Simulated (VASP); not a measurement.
# TiTe (Fm-3m) in VASP: further runs

Runs on TiTe. Level: PBE+U. Tasks: single point.

Everything below comes from runs of VASP 6.6.1. Logs are shortened: lines on timing, memory, paths and dates and some standing lists are left out, and cuts for length are marked.

## 1. The cell of the first run

It takes space group Fm-3m (No. 225, cubic). Conventional cell: a = 6.100 Å, b = 6.100 Å, c = 6.100 Å, α = 90.00°, β = 90.00°, γ = 90.00°. Within 4.0 Å of Ti (site symmetry m-3m) lie 6 Te at 3.05 Å. Within 4.0 Å of Te (site symmetry m-3m) lie 6 Ti at 3.05 Å.

## 2. Single point, PBE+U, collinear spin

The input, INCAR:

```
ALGO     = Normal         # electronic algorithm
EDIFF    = 1E-6           # SCF threshold, eV
ENCUT    = 500            # plane-wave cutoff, eV
GGA      = PE             # functional
GGA_COMPAT= False        
ISIF     = 2              # what is computed and relaxed
ISMEAR   = 0              # smearing method
ISPIN    = 2              # spin polarisation
LASPH    = True           # aspherical terms in the spheres
LCHARG   = False          # write CHGCAR
LDAU     = True           # DFT+U
LDAUJ    = 0.5 0        
LDAUL    = 2 -1           # shell
LDAUPRINT= 1            
LDAUTYPE = 1            
LDAUU    = 8 0            # U, eV
LMAXMIX  = 4              # l up to which the mixer works
LORBIT   = 11             # projections on sites
LREAL    = False          # projectors in reciprocal space
LWAVE    = False          # write WAVECAR
MAGMOM   = 1.95 -0.04     # initial moments
NBANDS   = 20             # bands
NELM     = 200            # most SCF steps
PREC     = Accurate       # precision mode
SIGMA    = 0.05           # smearing width, eV
```

The input, KPOINTS:

```
k-points
0
Gamma
  5 5 5
```

The input, POSCAR:

```
TiTe
1.0
    0.0000000000      3.0500668100      3.0500668100
    3.0500668100      0.0000000000      3.0500668100
    3.0500668100      3.0500668100      0.0000000000
Ti Te
1 1
Direct
    0.5000000000      0.5000000000      0.5000000000
    0.0000000000      0.0000000000      0.0000000000
```

Potentials or basis: VASP PAW PBE potentials, release 64 (Ti_sv, Te).

Launch:

```sh
> cat potpaw_PBE.64/Ti_sv/POTCAR potpaw_PBE.64/Te/POTCAR > POTCAR
> mpirun -np 1 vasp_std > vasp.out
```

OUTCAR:

```text
EDIFF = 1E-6
   ENCUT = 500
   GGA = PE
   ISIF = 2
   ISMEAR = 0
   ISPIN = 2
   LASPH = True
   LORBIT = 11
   LREAL = False
   NELM = 200
   PREC = Accurate

 ion  position               nearest neighbor table
   1  0.500  0.500  0.500-   2 3.05   2 3.05   2 3.05   2 3.05   2 3.05   2 3.05
   2  0.000  0.000  0.000-   1 3.05   1 3.05   1 3.05   1 3.05   1 3.05   1 3.05

  LATTYP: Found a face centered cubic cell.
 ALAT       =     6.1001336200

  Lattice vectors:

 A1 = (   0.0000000000,   3.0500668100,   3.0500668100)
 A2 = (   3.0500668100,   0.0000000000,   3.0500668100)
 A3 = (   3.0500668100,   3.0500668100,   0.0000000000)

Analysis of symmetry for initial positions (statically):
=====================================================================
 Subroutine PRICEL returns:
 Original cell was already a primitive cell.

 Routine SETGRP: Setting up the symmetry group for a
 face centered cubic supercell.

 Subroutine GETGRP returns: Found 48 space group operations
 (whereof 48 operations were pure point group operations)
 out of a pool of 48 trial point group operations.

The static configuration has the point symmetry O_h .

Analysis of symmetry for dynamics (positions and initial velocities):
=====================================================================
 Subroutine PRICEL returns:
 Original cell was already a primitive cell.

 Routine SETGRP: Setting up the symmetry group for a
 face centered cubic supercell.

 Subroutine GETGRP returns: Found 48 space group operations
 (whereof 48 operations were pure point group operations)
 out of a pool of 48 trial point group operations.

The dynamic configuration has the point symmetry O_h .

Analysis of structural, dynamic, and magnetic symmetry:
=====================================================================
 Subroutine PRICEL returns:
 Original cell was already a primitive cell.

 Routine SETGRP: Setting up the symmetry group for a
 face centered cubic supercell.

 Subroutine GETGRP returns: Found 48 space group operations
 (whereof 48 operations were pure point group operations)
 out of a pool of 48 trial point group operations.

The overall configuration has the point symmetry O_h .

 Subroutine INISYM returns: Found 48 space group operations
 (whereof 48 operations are pure point group operations),
 and found     1 'primitive' translations

----------------------------------------------------------------------------------------

                                     Primitive cell

  volume of cell :      56.7490

  direct lattice vectors                    reciprocal lattice vectors
     0.000000000  3.050066810  3.050066810    -0.163930835  0.163930835  0.163930835
     3.050066810  0.000000000  3.050066810     0.163930835 -0.163930835  0.163930835
     3.050066810  3.050066810  0.000000000     0.163930835  0.163930835 -0.163930835

  length of vectors
     4.313445849  4.313445849  4.313445849     0.283936536  0.283936536  0.283936536

  position of ions in fractional coordinates (direct lattice)
     0.500000000  0.500000000  0.500000000
     0.000000000  0.000000000  0.000000000

  ion indices of the primitive-cell ions
   primitive index   ion index
                 1           1
                 2           2

----------------------------------------------------------------------------------------

 KPOINTS: k-points

Automatic generation of k-mesh.
 Grid dimensions read from file:
 generate k-points for:    5    5    5

 Generating k-lattice:

  Cartesian coordinates                     Fractional coordinates (reciprocal lattice)
    -0.032786167  0.032786167  0.032786167     0.200000000  0.000000000  0.000000000
     0.032786167 -0.032786167  0.032786167     0.000000000  0.200000000  0.000000000
     0.032786167  0.032786167 -0.032786167     0.000000000  0.000000000  0.200000000

  Length of vectors
     0.056787307  0.056787307  0.056787307

  Shift w.r.t. Gamma in fractional coordinates (k-lattice)
     0.000000000  0.000000000  0.000000000

 Subroutine IBZKPT returns following result:
 ===========================================

 Found     10 irreducible k-points:

[... 19 lines left out ...]
   NGXF,Y,Z  is equivalent  to a cutoff of  24.67, 24.67, 24.67 a.u.
 SYSTEM =  unknown system
   PREC   = accura    normal or accurate (medium, high low for compatibility)
   ISTART =      0    job   : 0-new  1-cont  2-samecut
   ICHARG =      2    charge: 1-file 2-atom 10-const
   ISPIN  =      2    spin polarized calculation?
   LNONCOLLINEAR =      F non collinear calculations
   LSORBIT =      F    spin-orbit coupling
   LASPH  =      T    aspherical Exc in radial PAW
   ENCUT  =  500.0 eV  36.75 Ry    6.06 a.u.   7.86  7.86  7.86*2*pi/ulx,y,z
   NELM   =    200;   NELMIN=  2; NELMDL= -5     # of ELM steps
   EDIFF  = 0.1E-05   stopping-criterion for ELM
   LREAL  =      F    real-space projection
   EDIFFG = 0.1E-04   stopping-criterion for IOM
   NSW    =      0    number of steps for IOM
   IBRION =     -1    ionic relax: 0-MD 1-quasi-New 2-CG
   NFREE  =      0    steps in history (QN), initial steepest desc. (CG)
   ISIF   =      2    stress and relaxation
   ISYM   =      2    0-nonsym 1-usesym 2-fastsym
   POTIM  = 0.5000    time-step for ionic-motion
   TEBEG  =    0.0;   TEEND  =   0.0 temperature during run
   PSTRESS=    0.0 pullay stress
   NELECT =      18.0000    total number of electrons
   NUPDOWN=      -1.0000    fix difference up-down
   EMIN   =  10.00;   EMAX   =-10.00  energy-range for DOS
   EFERMI =   0.00;   METHOD = LEGACY
   ISMEAR =     0;   SIGMA  =   0.05  broadening in eV -4-tet -1-fermi 0-gaus
   EFERMI_NEDOS =   21; number of points for ismear=-14 and -15
   IALGO  =     38    algorithm
   IMIX   =      4    mixing-type and parameters
     AMIX     =   0.40;   BMIX     =  1.00
     AMIX_MAG =   1.60;   BMIX_MAG =  1.00
  volume/ion in A,a.u.               =      28.37       191.48
  Fermi-wavevector in a.u.,A,eV,Ry     =   1.116468  2.109819 16.959676  1.246501
  Thomas-Fermi vector in A             =   2.253082
   LORBIT       =     11    0 simple, 1 ext, 2 COOP (PROOUT), +10 PAW based schemes
 LDA+U is selected, type is set to LDAUTYPE =  1
   angular momentum for each species LDAUL =     2   -1
   U (eV)           for each species LDAUU =   8.0  0.0
   J (eV)           for each species LDAUJ =   0.5  0.0
   GGA     = PE    functional components
   LHFCALC =     F    Hartree Fock is set to
   AEXX    =    0.0000 exact exchange contribution
   IVDW    =     0    specifies the selected vdW correction
   LEPSILON=     F    determine dielectric tensor
   LRPA    =     F    only Hartree local field effects (RPA)
 spin polarized calculation
 Gauss-broadening in eV      SIGMA  =   0.05
  energy-cutoff  :      500.00
  volume of cell :       56.75
 maximum number of plane-waves:      1459
   NGX = 15   NGY = 15   NGZ = 15

atom =   1  type =  1  l = 2

 onsite density matrix

spin component  1

  0.5681 -0.0000 -0.0000  0.0000 -0.0000
 -0.0000  0.5681  0.0000  0.0000  0.0000
 -0.0000  0.0000  0.0475  0.0000 -0.0000
  0.0000  0.0000  0.0000  0.5681  0.0000
 -0.0000  0.0000 -0.0000  0.0000  0.0475

spin component  2

  0.0060 -0.0000 -0.0000 -0.0000  0.0000
 -0.0000  0.0060  0.0000 -0.0000 -0.0000
 -0.0000  0.0000  0.0416  0.0000  0.0000
 -0.0000 -0.0000  0.0000  0.0060 -0.0000
  0.0000 -0.0000  0.0000 -0.0000  0.0416

 occupancies and eigenvectors

  o =  0.0060  v =  0.0000  0.0000  0.0000  0.0000  0.0000 -0.0194 -0.0185  0.0000 -0.9996 -0.0000      0.0000  0.0000  0.0000  0.0000  0.0000  0.0000  0.0000  0.0000  0.0000  0.0000
  o =  0.0060  v =  0.0000  0.0000  0.0000  0.0000  0.0000  0.9998  0.0027  0.0000 -0.0194 -0.0000      0.0000  0.0000  0.0000  0.0000  0.0000  0.0000  0.0000  0.0000  0.0000  0.0000
  o =  0.0060  v =  0.0000  0.0000  0.0000  0.0000  0.0000 -0.0030  0.9998  0.0000 -0.0185 -0.0000      0.0000  0.0000  0.0000  0.0000  0.0000  0.0000  0.0000  0.0000  0.0000  0.0000
  o =  0.0416  v =  0.0000  0.0000  0.0000  0.0000  0.0000  0.0000  0.0000 -0.9602 -0.0000  0.2792      0.0000  0.0000  0.0000  0.0000  0.0000  0.0000  0.0000  0.0000  0.0000  0.0000
  o =  0.0416  v =  0.0000  0.0000  0.0000  0.0000  0.0000 -0.0000 -0.0000  0.2792  0.0000  0.9602      0.0000  0.0000  0.0000  0.0000  0.0000  0.0000  0.0000  0.0000  0.0000  0.0000
  o =  0.0475  v =  0.0000  0.0000  0.0435  0.0000  0.9991  0.0000  0.0000  0.0000  0.0000  0.0000      0.0000  0.0000  0.0000  0.0000  0.0000  0.0000  0.0000  0.0000  0.0000  0.0000
  o =  0.0475  v =  0.0000 -0.0000 -0.9991  0.0000  0.0435  0.0000  0.0000  0.0000  0.0000  0.0000      0.0000  0.0000  0.0000  0.0000  0.0000  0.0000  0.0000  0.0000  0.0000  0.0000
  o =  0.5681  v =  0.0000  0.9943 -0.0000 -0.1062 -0.0000  0.0000  0.0000  0.0000  0.0000  0.0000      0.0000  0.0000  0.0000  0.0000  0.0000  0.0000  0.0000  0.0000  0.0000  0.0000
  o =  0.5681  v =  1.0000  0.0000  0.0000  0.0000  0.0000  0.0000  0.0000  0.0000  0.0000  0.0000      0.0000  0.0000  0.0000  0.0000  0.0000  0.0000  0.0000  0.0000  0.0000  0.0000
  o =  0.5681  v =  0.0000  0.1062 -0.0000  0.9943 -0.0000  0.0000  0.0000  0.0000  0.0000  0.0000      0.0000  0.0000  0.0000  0.0000  0.0000  0.0000  0.0000  0.0000  0.0000  0.0000

 number of electron      17.9999995 magnetization       1.9999050

 Free energy of the ion-electron system (eV)
  ---------------------------------------------------
  ext. energy  EPLUGINS =         0.00000000
  ---------------------------------------------------
  free energy    TOTEN  =        -7.51329165 eV

  energy without entropy =       -7.50503859  energy(sigma->0) =       -7.50916512

 E-fermi :   5.7988     XC(G=0):  -9.4713

 val. band max:        5.7804186093   @ k =   0.4000   0.2000   0.0000
 cond. band min:       5.8023686740   @ k =  -0.4000   0.4000   0.0000
 fundamental gap:      0.0219500647
 Fermi energy:         5.7988286077

 spin component 1

 k-point     1 :       0.0000    0.0000    0.0000
  band No.  band energies     occupation
      1     -51.8900      1.00000
      2     -28.1711      1.00000
      3     -28.1711      1.00000
      4     -28.1711      1.00000
      5      -5.6871      1.00000
      6       4.9945      1.00000
[... 206 lines left out ...]
      6       1.9369      1.00000
[... 12 lines left out ...]
     19      16.8409      0.00000
     20      18.9737      0.00000
 Fermi energy:         5.7988286077

 spin component 2

 k-point     1 :       0.0000    0.0000    0.0000
  band No.  band energies     occupation
      1     -50.2196      1.00000
      2     -26.5009      1.00000
      3     -26.5009      1.00000
      4     -26.5009      1.00000
      5      -5.6872      1.00000
      6       5.3206      1.00000
[... 219 lines left out ...]
     19      17.7140      0.00000
     20      19.6524      0.00000

------------------------ aborting loop because EDIFF is reached ----------------------------------------

  FORCE on cell =-STRESS in cart. coord.  units (eV):
  Direction    XX          YY          ZZ          XY          YZ          ZX
  --------------------------------------------------------------------------------------
  -------------------------------------------------------------------------------------
  Total       -0.4768764     -0.4768764     -0.4768764      0.0000000     -0.0000000      0.0000000
  in kB      -13.4635112    -13.4635112    -13.4635112      0.0000000     -0.0000000      0.0000000
  external PRESSURE =     -13.4635112 kB  Pullay stress =       0.0000000 kB

 VOLUME and BASIS-vectors are now :
 -----------------------------------------------------------------------------
  energy-cutoff  :      500.00
  volume of cell :       56.75
      direct lattice vectors                 reciprocal lattice vectors
     0.000000000  3.050066810  3.050066810    -0.163930835  0.163930835  0.163930835
     3.050066810  0.000000000  3.050066810     0.163930835 -0.163930835  0.163930835
     3.050066810  3.050066810  0.000000000     0.163930835  0.163930835 -0.163930835

 POSITION                                       TOTAL-FORCE (eV/Angst)
 -----------------------------------------------------------------------------------
      3.05007      3.05007      3.05007         0.000000      0.000000     -0.000000
      0.00000      0.00000      0.00000        -0.000000     -0.000000      0.000000
 -----------------------------------------------------------------------------------
    total drift:                                0.000000     -0.000000      0.000000

  FREE ENERGIE OF THE ION-ELECTRON SYSTEM (eV)
  ---------------------------------------------------
  free  energy   TOTEN  =        -7.5132916472 eV

  energy  without entropy=       -7.5050385874  energy(sigma->0) =       -7.50916512

 total charge

# of ion       s       p       d       tot
------------------------------------------
    1        2.119   6.023   1.887  10.028
    2        1.339   2.116   0.017   3.472
--------------------------------------------------
tot          3.458   8.139   1.904  13.500

 magnetization (x)

# of ion       s       p       d       tot
------------------------------------------
    1        0.025   0.007   1.688   1.720
    2       -0.004  -0.108   0.009  -0.102
--------------------------------------------------
tot          0.021  -0.101   1.698   1.618
```

Run time: 12 s. Hardware: 1 thread of Intel Xeon 6975P-C (Granite Rapids), shared host; peak memory 0.2 GiB.

What came out:

```yaml
Free_energy: -7.5133 eV
Pressure: -1.3 GPa
Band_gap_on_the_k_mesh: zero (filled and empty bands overlap)
Net_moment: 2.00 μB per cell
Site_moments: Ti +1.72; Te -0.10 μB
Valence_electrons_inside_the_program's_atomic_spheres: Ti 10.03; Te 3.47
```

Eigenvalues of the final occupation matrices:
| site | spin | trace | eigenvalues |
| --- | --- | --- | --- |
| site 1 d | 1 | 1.80 | 0.05 0.05 0.57 0.57 0.57 |
| site 1 d | 2 | 0.10 | 0.01 0.01 0.01 0.04 0.04 |

Caveat: spin-orbit coupling is left out, which moves the levels of the heavy elements; the U is typed as a test and isn't derived for this compound.

(Part 1 of 3 ends here.)
